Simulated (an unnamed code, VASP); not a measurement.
AlHCl4 in VASP and in the unnamed code

```
Al H Cl
1.0
     4.04331    0.00000    0.00000
     0.00000    4.04331    0.00000
     0.00000    0.00000    6.86825
Al H Cl
1 1 4
Cartesian
  2.0217 2.0217 3.4341
  0.0000 0.0000 0.0000
  0.0000 0.0000 4.1561
  2.0217 2.0217 0.7229
  2.0217 2.0217 6.1453
  0.0000 0.0000 2.7122
```

Change from the starting cell: species swapped into the DyHoC4 type (P4/mmm, No. 123).

Alike in both runs: task relaxation of cell and atoms; functional PBE; k mesh 4 × 4 × 4; occupations gaussian, width 0.1 eV; no spin polarisation.

```csv
,VASP,unnamed code
version,VASP 6.6.1,unnamed code
potentials or method,"VASP PAW PBE potentials, release 64 (Al, H, Cl), cutoff 600 eV","scalar-relativistic, plane waves, PAW"
valence electrons in the cell,32,32
```

```csv
,VASP,unnamed code,unnamed code less VASP
"gap on the k mesh at the Fermi level, each at its own relaxed structure (eV)",1.26,1.26,+0.001
relaxed volume (Å³/atom),31.82,31.49,-0.339
relaxed length of the cell vector where the two differ most in proportion (Å),5.211,5.187,-0.0236
```

Noted on VASP's run: the volume moved by over 15 %.

Time and hardware:

|  | VASP | unnamed code |
| --- | --- | --- |
| wall time | not given | 113 s |
| run on | 1 core | 1 thread |
| processor | Intel Xeon 6975P-C (Granite Rapids) | Intel Xeon at 2.7 GHz |
| launch command | `mpirun -np 1 vasp_std > vasp.out` | `dft run input.yaml --threads 1 --pin off --max-ram 2560MiB --backend cpu --events-out ev --progress --plain --runs-dir out` |

Each time is that of a single run on a shared host, so it is rough. The unnamed code's time covers its whole relaxation, of 17 steps. The unnamed code was a development build.
